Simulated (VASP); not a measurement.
# KMnRh (P4/nmm) in VASP: single point with PBE

Aim: the single point of KMnRh with PBE.

Program: VASP 6.6.1. These are calculated values, not measurements. Logs are shortened: lines on timing, memory, paths and dates and some standing lists are left out, and cuts for length are marked.

### Step 1. The cell of the first run

It takes space group P4/nmm (No. 129, tetragonal). The conventional cell has a = 4.283 Å, b = 4.283 Å, c = 7.659 Å, α = 90.00°, β = 90.00°, γ = 90.00°. Within 3.4 Å of Rh (site symmetry 4mm) lie 4 Mn at 2.54 Å and 4 K at 3.31 Å. K (site symmetry 4mm) has 6 Rh at 3.31 to 4.07 Å and 4 Mn at 3.46 Å and 8 K at 3.76 to 4.28 Å within 4.4 Å. Within 3.5 Å of Mn (site symmetry -4m2) lie 4 Rh at 2.54 Å and 4 Mn at 3.03 Å and 4 K at 3.46 Å.

### Step 2. Single point, PBE

INCAR reads:

```
ALGO = Normal
EDIFF = 1E-6
ENCUT = 500
GGA = PE
GGA_COMPAT = False
ISIF = 2
ISMEAR = 1
LASPH = True
LCHARG = True
LELF = True
LREAL = False
LVHAR = True
LWAVE = False
NBANDS = 46
NELM = 120
PREC = Accurate
SIGMA = 0.0159
```

KPOINTS reads:

```
k-points
0
Gamma
  6 6 4
```

POSCAR reads:

```
KMnRh
1.0
    4.2827650000      0.0000000000      0.0000000000
    0.0000000000      4.2827650000      0.0000000000
    0.0000000000      0.0000000000      7.6593710000
Rh K Mn
2 2 2
Direct
    0.0000000000      0.5000000000      0.1780000000
    0.5000000000      0.0000000000      0.8220000000
    0.0000000000      0.5000000000      0.6460000000
    0.5000000000      0.0000000000      0.3540000000
    0.0000000000      0.0000000000      0.0000000000
    0.5000000000      0.5000000000      0.0000000000
```

Potentials or basis: VASP PAW PBE potentials, release 64 (Rh_pv, K_sv, Mn_pv).

Started as:

```console
$ cat potpaw_PBE.64/Rh_pv/POTCAR potpaw_PBE.64/K_sv/POTCAR potpaw_PBE.64/Mn_pv/POTCAR > POTCAR
$ mpirun -np 1 vasp_std > vasp.out
```

OUTCAR:

```text
EDIFF = 1E-6
   ENCUT = 500
   GGA = PE
   ISIF = 2
   ISMEAR = 1
   LASPH = True
   LREAL = False
   NELM = 120
   PREC = Accurate

 ion  position               nearest neighbor table
   1  0.000  0.500  0.178-   5 2.54   6 2.54   5 2.54   6 2.54   4 3.31   4 3.31   4 3.31   4 3.31
                             3 3.58
   2  0.500  0.000  0.822-   5 2.54   6 2.54   6 2.54   5 2.54   3 3.31   3 3.31   3 3.31   3 3.31
                             4 3.58
   3  0.000  0.500  0.646-   2 3.31   2 3.31   2 3.31   2 3.31   5 3.46   6 3.46   6 3.46   5 3.46
                             1 3.58   4 3.76   4 3.76   4 3.76   4 3.76
   4  0.500  0.000  0.354-   1 3.31   1 3.31   1 3.31   1 3.31   6 3.46   6 3.46   5 3.46   5 3.46
                             2 3.58   3 3.76   3 3.76   3 3.76   3 3.76
   5  0.000  0.000  0.000-   1 2.54   2 2.54   1 2.54   2 2.54   6 3.03   6 3.03   6 3.03   6 3.03
                             4 3.46   4 3.46   3 3.46   3 3.46
   6  0.500  0.500  0.000-   1 2.54   2 2.54   2 2.54   1 2.54   5 3.03   5 3.03   5 3.03   5 3.03
                             4 3.46   3 3.46   4 3.46   3 3.46

  LATTYP: Found a simple tetragonal cell.
 ALAT       =     4.2827650000
 C/A-ratio  =     1.7884172958

  Lattice vectors:

 A1 = (   4.2827650000,   0.0000000000,   0.0000000000)
 A2 = (   0.0000000000,   4.2827650000,   0.0000000000)
 A3 = (   0.0000000000,   0.0000000000,   7.6593710000)

Analysis of symmetry for initial positions (statically):
=====================================================================
 Subroutine PRICEL returns:
 Original cell was already a primitive cell.

 Routine SETGRP: Setting up the symmetry group for a
 simple tetragonal supercell.

 Subroutine GETGRP returns: Found 16 space group operations
 (whereof  8 operations were pure point group operations)
 out of a pool of 16 trial point group operations.

The static configuration has the point symmetry D_2d.
 The point group associated with its full space group is D_4h.

Analysis of symmetry for dynamics (positions and initial velocities):
=====================================================================
 Subroutine PRICEL returns:
 Original cell was already a primitive cell.

 Routine SETGRP: Setting up the symmetry group for a
 simple tetragonal supercell.

 Subroutine GETGRP returns: Found 16 space group operations
 (whereof  8 operations were pure point group operations)
 out of a pool of 16 trial point group operations.

The dynamic configuration has the point symmetry D_2d.
 The point group associated with its full space group is D_4h.

 Subroutine INISYM returns: Found 16 space group operations
 (whereof  8 operations are pure point group operations),
 and found     1 'primitive' translations

----------------------------------------------------------------------------------------

                                     Primitive cell

  volume of cell :     140.4888

  direct lattice vectors                    reciprocal lattice vectors
     4.282765000  0.000000000  0.000000000     0.233494016  0.000000000  0.000000000
     0.000000000  4.282765000  0.000000000     0.000000000  0.233494016  0.000000000
     0.000000000  0.000000000  7.659371000     0.000000000  0.000000000  0.130559024

  length of vectors
     4.282765000  4.282765000  7.659371000     0.233494016  0.233494016  0.130559024

  position of ions in fractional coordinates (direct lattice)
     0.000000000  0.500000000  0.178000000
     0.500000000  0.000000000  0.822000000
     0.000000000  0.500000000  0.646000000
     0.500000000  0.000000000  0.354000000
     0.000000000  0.000000000  0.000000000
     0.500000000  0.500000000  0.000000000

  ion indices of the primitive-cell ions
   primitive index   ion index
                 1           1
                 2           2
                 3           3
                 4           4
                 5           5
                 6           6

----------------------------------------------------------------------------------------

 KPOINTS: k-points

Automatic generation of k-mesh.
 Grid dimensions read from file:
 generate k-points for:    6    6    4

 Generating k-lattice:

  Cartesian coordinates                     Fractional coordinates (reciprocal lattice)
     0.038915669  0.000000000  0.000000000     0.166666667  0.000000000  0.000000000
     0.000000000  0.038915669  0.000000000     0.000000000  0.166666667  0.000000000
     0.000000000  0.000000000  0.032639756     0.000000000  0.000000000  0.250000000

  Length of vectors
     0.038915669  0.038915669  0.032639756

  Shift w.r.t. Gamma in fractional coordinates (k-lattice)
     0.000000000  0.000000000  0.000000000

 Subroutine IBZKPT returns following result:
 ===========================================

 Found     30 irreducible k-points:

 Following reciprocal coordinates:
            Coordinates               Weight
  0.000000  0.000000  0.000000      1.000000
  0.166667  0.000000  0.000000      4.000000
  0.333333  0.000000  0.000000      4.000000
  0.500000  0.000000  0.000000      2.000000
  0.166667  0.166667  0.000000      4.000000
  0.333333  0.166667  0.000000      8.000000
[... 16 lines left out ...]
  0.333333  0.000000  0.500000      4.000000
  0.500000  0.000000  0.500000      2.000000
 [... further k-points ...]
   k-points           NKPTS =     30   k-points in BZ     NKDIM =     30   number of bands    NBANDS=     46
   number of dos      NEDOS =    301   number of ions     NIONS =      6
   total plane-waves  NPLWV =  57344
   dimension x,y,z NGX =    32 NGY =   32 NGZ =   56
   dimension x,y,z NGXF=    64 NGYF=   64 NGZF=  112
   ions per type =               2   2   2
   NGX,Y,Z   is equivalent  to a cutoff of  12.42, 12.42, 12.15 a.u.
   NGXF,Y,Z  is equivalent  to a cutoff of  24.84, 24.84, 24.31 a.u.
 SYSTEM =  unknown system
   PREC   = accura    normal or accurate (medium, high low for compatibility)
   ISTART =      0    job   : 0-new  1-cont  2-samecut
   ICHARG =      2    charge: 1-file 2-atom 10-const
   ISPIN  =      1    spin polarized calculation?
   LNONCOLLINEAR =      F non collinear calculations
   LSORBIT =      F    spin-orbit coupling
   LASPH  =      T    aspherical Exc in radial PAW
   ENCUT  =  500.0 eV  36.75 Ry    6.06 a.u.   7.81  7.81 13.96*2*pi/ulx,y,z
   NELM   =    120;   NELMIN=  2; NELMDL= -5     # of ELM steps
   EDIFF  = 0.1E-05   stopping-criterion for ELM
   LREAL  =      F    real-space projection
   EDIFFG = 0.1E-04   stopping-criterion for IOM
   NSW    =      0    number of steps for IOM
   IBRION =     -1    ionic relax: 0-MD 1-quasi-New 2-CG
   NFREE  =      0    steps in history (QN), initial steepest desc. (CG)
   ISIF   =      2    stress and relaxation
   ISYM   =      2    0-nonsym 1-usesym 2-fastsym
   POTIM  = 0.5000    time-step for ionic-motion
   TEBEG  =    0.0;   TEEND  =   0.0 temperature during run
   PSTRESS=    0.0 pullay stress
   NELECT =      74.0000    total number of electrons
   NUPDOWN=      -1.0000    fix difference up-down
   EMIN   =  10.00;   EMAX   =-10.00  energy-range for DOS
   EFERMI =   0.00;   METHOD = LEGACY
   ISMEAR =     1;   SIGMA  =   0.02  broadening in eV -4-tet -1-fermi 0-gaus
   EFERMI_NEDOS =   21; number of points for ismear=-14 and -15
   IALGO  =     38    algorithm
   IMIX   =      4    mixing-type and parameters
     AMIX     =   0.40;   BMIX     =  1.00
     AMIX_MAG =   1.60;   BMIX_MAG =  1.00
  volume/ion in A,a.u.               =      23.41       158.01
  Fermi-wavevector in a.u.,A,eV,Ry     =   1.322122  2.498448 23.783074  1.748007
  Thomas-Fermi vector in A             =   2.451826
   LORBIT       =      0    0 simple, 1 ext, 2 COOP (PROOUT), +10 PAW based schemes
   GGA     = PE    functional components
   LHFCALC =     F    Hartree Fock is set to
   AEXX    =    0.0000 exact exchange contribution
   IVDW    =     0    specifies the selected vdW correction
   LEPSILON=     F    determine dielectric tensor
   LRPA    =     F    only Hartree local field effects (RPA)
 non-spin polarized calculation
 Methfessel and Paxton  Order N= 1 SIGMA  =   0.02
  energy-cutoff  :      500.00
  volume of cell :      140.49
 maximum number of plane-waves:      3592
 NGX is ok and might be reduce to    32

 number of electron      74.0000048 magnetization

 Free energy of the ion-electron system (eV)
  ---------------------------------------------------
  ext. energy  EPLUGINS =         0.00000000
  ---------------------------------------------------
  free energy    TOTEN  =       -29.66353120 eV

  energy without entropy =      -29.66295574  energy(sigma->0) =      -29.66333938

 E-fermi :   3.8601     XC(G=0):  -9.7076

 val. band max:        3.8600352819   @ k =   0.1667   0.0000   0.5000
 cond. band min:       3.8621857036   @ k =   0.5000   0.1667   0.5000
 fundamental gap:      0.0021504217
 Fermi energy:         3.8600595093

 k-point     1 :       0.0000    0.0000    0.0000
  band No.  band energies     occupation
      1     -44.2673      2.00000
      2     -44.2673      2.00000
      3     -44.2162      2.00000
      4     -44.2162      2.00000
      5     -44.0152      2.00000
      6     -44.0024      2.00000
[... 38 lines left out ...]
     45       7.1199      0.00000
     46       7.4917      0.00000

 k-point     2 :       0.1667    0.0000    0.0000
  band No.  band energies     occupation
      1     -44.2639      2.00000
      2     -44.2627      2.00000
      3     -44.2196      2.00000
      4     -44.2184      2.00000
      5     -44.0156      2.00000
      6     -44.0046      2.00000
[... 38 lines left out ...]
     45       7.4734      0.00000
     46       7.6247      0.00000

 k-point     3 :       0.3333    0.0000    0.0000
  band No.  band energies     occupation
      1     -44.2544      2.00000
      2     -44.2508      2.00000
      3     -44.2288      2.00000
      4     -44.2252      2.00000
      5     -44.0161      2.00000
      6     -44.0096      2.00000
[... 1018 lines left out ...]
     45       7.0074      0.00000
     46       7.7805      0.00000

 k-point    24 :       0.5000    0.0000    0.5000
  band No.  band energies     occupation
      1     -44.2416      2.00000
      2     -44.2416      2.00000
      3     -44.2367      2.00000
      4     -44.2367      2.00000
      5     -44.0143      2.00000
      6     -44.0143      2.00000
[... 38 lines left out ...]
     45       7.9283      0.00000
     46       7.9283      0.00000

 [... further k-points ...]
[... 5 lines left out ...]
  --------------------------------------------------------------------------------------
  -------------------------------------------------------------------------------------
  Total       -6.7269862     -6.7269862     -4.1359816      0.0000000      0.0000000      0.0000000
  in kB      -76.7166308    -76.7166308    -47.1680137      0.0000000      0.0000000      0.0000000
  external PRESSURE =     -66.8670918 kB  Pullay stress =       0.0000000 kB

 VOLUME and BASIS-vectors are now :
 -----------------------------------------------------------------------------
  energy-cutoff  :      500.00
  volume of cell :      140.49
      direct lattice vectors                 reciprocal lattice vectors
     4.282765000  0.000000000  0.000000000     0.233494016  0.000000000  0.000000000
     0.000000000  4.282765000  0.000000000     0.000000000  0.233494016  0.000000000
     0.000000000  0.000000000  7.659371000     0.000000000  0.000000000  0.130559024

 POSITION                                       TOTAL-FORCE (eV/Angst)
 -----------------------------------------------------------------------------------
      0.00000      2.14138      1.36337         0.000000     -0.000000     -2.671918
      2.14138      0.00000      6.29600         0.000000     -0.000000      2.671918
      0.00000      2.14138      4.94795         0.000000     -0.000000     -0.053123
      2.14138      0.00000      2.71142         0.000000      0.000000      0.053123
      0.00000      0.00000      0.00000         0.000000     -0.000000     -0.000000
      2.14138      2.14138      0.00000        -0.000000      0.000000     -0.000000
 -----------------------------------------------------------------------------------
    total drift:                                0.000000     -0.000000     -0.000000

  FREE ENERGIE OF THE ION-ELECTRON SYSTEM (eV)
  ---------------------------------------------------
  free  energy   TOTEN  =       -29.6635311961 eV

  energy  without entropy=      -29.6629557409  energy(sigma->0) =      -29.66333938
```

Run time: 2.8 min. Hardware: 1 thread of Intel Xeon (Emerald Rapids), shared host; peak memory 0.32 GiB.

What came out:

* Free energy: -29.6635 eV
* Pressure: -6.7 GPa
* Largest force: 2.672 eV/Å
* Band gap on the k mesh: zero (bands 37 and 38 overlap by 0.47 eV)

Forces on the atoms (eV/Å):
```
Rh   0.000  0.000 -2.672
Rh   0.000  0.000  2.672
K    0.000  0.000 -0.053
K    0.000  0.000  0.053
Mn   0.000  0.000  0.000
Mn   0.000  0.000  0.000
```

Levels at points of the mesh, in eV from the Fermi level:
| k point | band 34 | band 35 | band 36 | band 37 | band 38 | band 39 | band 40 | band 41 |
| --- | --- | --- | --- | --- | --- | --- | --- | --- |
| (0.00, 0.00, 0.00) | -0.39 | -0.39 | -0.27 | -0.09 | -0.03 | -0.03 | 0.26 | 0.33 |
| (0.50, 0.00, 0.00) | -0.68 | -0.14 | -0.14 | -0.11 | -0.11 | 0.09 | 0.09 | 0.35 |
| (0.50, 0.50, 0.00) | -1.01 | -0.22 | -0.22 | 0.34 | 0.34 | 0.78 | 0.78 | 0.96 |
| (0.00, 0.00, 0.50) | -0.40 | -0.36 | -0.36 | -0.08 | -0.02 | -0.02 | 0.24 | 0.33 |
| (0.50, 0.00, 0.50) | -0.82 | -0.27 | -0.27 | -0.13 | -0.13 | 0.09 | 0.09 | 0.37 |
| (0.50, 0.50, 0.50) | -1.04 | -0.20 | -0.20 | 0.28 | 0.28 | 0.78 | 0.78 | 1.03 |

Caveat: the cell stands under tension; the run has no spin polarisation; forces of over 1 eV/Å act on the atoms, so gaps and moduli don't describe the material at rest. Spin polarisation is off, so any magnetic state and its effect on volume and gap are missing.
